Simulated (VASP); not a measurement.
Set up this calculation in VASP 6.6.1, as the native input.

```
Task                   : single point
Functional             : PBE
Potentials or basis    : VASP PAW PBE potentials, release 64 (Cr_pv, S, Se)
Cutoff                 : 520 eV
k mesh                 : 12 × 12 × 1
Occupations            : fermi-dirac, width 0.02 eV
Spin                   : no spin polarisation
Dipole correction      : yes
Further INCAR settings : ALGO = Normal; EDIFF = 1e-06; NBANDS = 19
```

The structure of CrSeS lies in POSCAR:

```
CrSeS
1.0
    3.1405760111      0.0000000000      0.0000000000
   -1.5702880055      2.7198186081      0.0000000000
    0.0000000000      0.0000000000     29.8097977360
Cr S Se
1 1 1
Direct
    0.0000000000      0.0000000000      0.3047403499
    0.3333333333      0.6666666667      0.3517217541
    0.6666666667      0.3333333333      0.2492803716
```

These files were run (other wordings do the same):

INCAR

```
SYSTEM = CrSeS
PREC     = Accurate       ! precision mode
ENCUT    = 520            ! plane-wave cutoff, eV
EDIFF    = 1E-6           ! SCF threshold, eV
ISMEAR   = -1             ! smearing method
SIGMA    = 0.02           ! smearing width, eV
LREAL    = .False.        ! projectors in reciprocal space
LASPH    = .True.         ! aspherical terms in the spheres
NELM     = 100            ! most SCF steps
ALGO     = Normal         ! electronic algorithm
ISIF     = 2              ! what is computed and relaxed
LWAVE    = .False.        ! write WAVECAR
LCHARG   = .False.        ! write CHGCAR
LDIPOL   = .True.       
IDIPOL   = 3            
DIPOL    = 0.5 0.5 0.302
GGA      = PE             ! functional
NBANDS   = 19             ! bands
```

KPOINTS

```
regular mesh
0
Gamma
  12 12 1
  0 0 0
```

Potentials or basis: VASP PAW PBE potentials, release 64 (Cr_pv, S, Se).

Launch:

```sh
$ cat potpaw_PBE.64/Cr_pv/POTCAR potpaw_PBE.64/S/POTCAR potpaw_PBE.64/Se/POTCAR > POTCAR
$ mpirun -np 1 vasp_std > vasp.out
```

Results of the run:

```json
{
 "Largest force": "0.024 eV/Å",
 "Band gap on the k mesh": "zero (band 12 reaches -2.44 eV, above the bottom of band 13 at -2.46 eV)"
}
```

Caveat: the run has no spin polarisation.

Wall time 3.4 min on 1 thread of Intel(R) Xeon(R) Platinum 8488C (Sapphire Rapids), on a shared host, peak memory 0.39 GiB.
